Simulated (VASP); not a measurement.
## Tl: single point with PBEsol

Tl:

```
Tl
1.0
    -2.13510    2.13510    1.94100
     2.13510   -2.13510    1.94100
     2.13510    2.13510   -1.94100
Tl
1
Direct
  0.00000 0.00000 0.00000
```

This cell differs from its parent crystal: strain +0.1000 x Voigt [1, 1, 0, 0, 0, 0].

| Property | Result |
| --- | --- |
| Program | VASP 6.6.1 |
| Task | single point |
| Functional | PBEsol |
| Potentials or basis | VASP PAW PBE potentials, release 64 (Tl_d) |
| Cutoff | 520 eV |
| k mesh | 18 × 18 × 18 |
| Occupations | gaussian, width 0.15 eV |
| Spin | no spin polarisation |
| Dipole correction | no |
| Further INCAR settings | ALGO = Fast; EDIFF = 1e-06; NBANDS = 12 |

- Pressure: -4.4 GPa
- Band gap on the k mesh: zero (an odd number of electrons rules out a gap without spin polarisation)

Stress tensor (GPa, compression positive):
```
-4.58  0.00  0.00
 0.00 -4.58  0.00
 0.00  0.00 -4.08
```

Levels at points of the mesh, in eV from the Fermi level:
| k point | band 2 | band 3 | band 4 | band 5 | band 6 | band 7 | band 8 | band 9 | band 10 | band 11 |
| --- | --- | --- | --- | --- | --- | --- | --- | --- | --- | --- |
| (0.00, 0.00, 0.00) | -11.38 | -11.38 | -11.20 | -11.13 | -8.80 | 8.36 | 8.36 | 9.21 | 11.66 | 11.66 |
| (0.50, 0.00, 0.00) | -11.46 | -11.18 | -11.10 | -10.99 | -4.99 | -1.93 | 4.64 | 5.90 | 8.12 | 9.51 |
| (0.50, 0.50, 0.00) | -11.45 | -11.23 | -11.18 | -11.00 | -5.45 | -2.17 | 5.71 | 7.33 | 9.48 | 10.83 |
| (0.50, 0.50, 0.50) | -11.50 | -11.04 | -11.04 | -11.01 | -2.83 | 0.92 | 0.92 | 2.50 | 5.38 | 6.50 |

It took 5 min on 1 thread of Intel Xeon 8259CL, on a shared host, peak memory 0.31 GiB.

Caveat: the cell differs from its parent crystal (strain +0.1000 x Voigt [1, 1, 0, 0, 0, 0]); the cell stands under tension; the PAW data sets were made with another functional, which shifts forces and pressure a little; spin-orbit coupling is left out, which moves the levels of the heavy elements.
